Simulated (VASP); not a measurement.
PbSeS: relaxation of cell and atoms with PBEsol

The system is PbSeS, a slab with vacuum.

```xyz
3
Lattice="3.9321 0.0000 0.0000 -1.9660 3.4053 0.0000 0.0000 0.0000 30.1316" Properties=species:S:1:pos:R:3 pbc="T T T"
Pb    0.0000    0.0000    9.0544
S     0.0000    2.2702   10.5799
Se    1.9660    1.1351    7.3657
```

```
Program                : VASP 6.6.1
Task                   : relaxation of cell and atoms
Functional             : PBEsol
Potentials or basis    : VASP PAW PBE potentials, release 64 (Pb_d, S, Se)
Cutoff                 : 500 eV
k mesh                 : 12 × 12 × 1
Occupations            : fermi-dirac, width 0.02 eV
Spin                   : no spin polarisation
Dipole correction      : yes
Further INCAR settings : ALGO = Normal; EDIFF = 1e-07; NELMDL = -8; IBRION = 2; EDIFFG = -0.005; NSW = 80; ISIF = 3
```

```yaml
Relaxed_cell: a = 3.853 Å, b = 3.853 Å, c = 30.132 Å, α = 90.00°, β = 90.00°, γ = 120.00°
Space_group_after_relaxing_to_0.1_Å: P3m1 (No. 156)
Energy_gained_by_relaxing: 10.4 meV/atom
Ionic_steps: 8
Band_gap_on_the_k_mesh: 0.19 eV (least direct gap 0.56 eV)
```

The path:
| step | energy change (eV) | largest force (eV/Å) | pressure (GPa) | volume (Å³) |
| --- | --- | --- | --- | --- |
| 1 | 0.0000 | 0.2812 | -0.49 | 403.46 |
| 2 | -0.0301 | 0.0795 | 0.10 | 385.41 |
| 3 | -0.0311 | 0.0250 | 0.00 | 388.03 |
| 4 | -0.0311 | 0.0190 | -0.01 | 388.33 |
| 5 | -0.0311 | 0.0112 | -0.01 | 388.17 |
| 6 | -0.0311 | 0.0109 | -0.01 | 387.70 |
| 7 | -0.0312 | 0.0067 | 0.00 | 387.16 |
| 8 | -0.0312 | 0.0020 | 0.00 | 387.39 |

Final structure:
```xyz
3
Lattice="3.8530 0.0000 0.0000 -1.9265 3.3368 0.0000 0.0000 0.0000 30.1316" Properties=species:S:1:pos:R:3 pbc="T T T"
Pb    0.0000    0.0000    9.0529
S     0.0000    2.2245   10.5737
Se    1.9265    1.1123    7.3734
```

Levels at points of the mesh, in eV from the valence-band top:
```csv
k point,band 11,band 12,band 13,band 14,band 15,band 16
"(0.00, 0.00, 0.00)",-0.89,0.00,0.00,0.77,3.09,4.84
"(0.50, 0.00, 0.00)",-2.28,-0.77,-0.38,0.19,3.96,5.43
```

Run time: 9.4 min on 1 thread of Intel(R) Xeon(R) 6975P-C (Granite Rapids) (shared host), peak memory 0.61 GiB.

Caveat: the relaxation moved the vacuum too, so the length across it says nothing of the material; the PAW data sets were made with another functional, which shifts forces and pressure a little; spin-orbit coupling is left out, which moves the levels of the heavy elements.
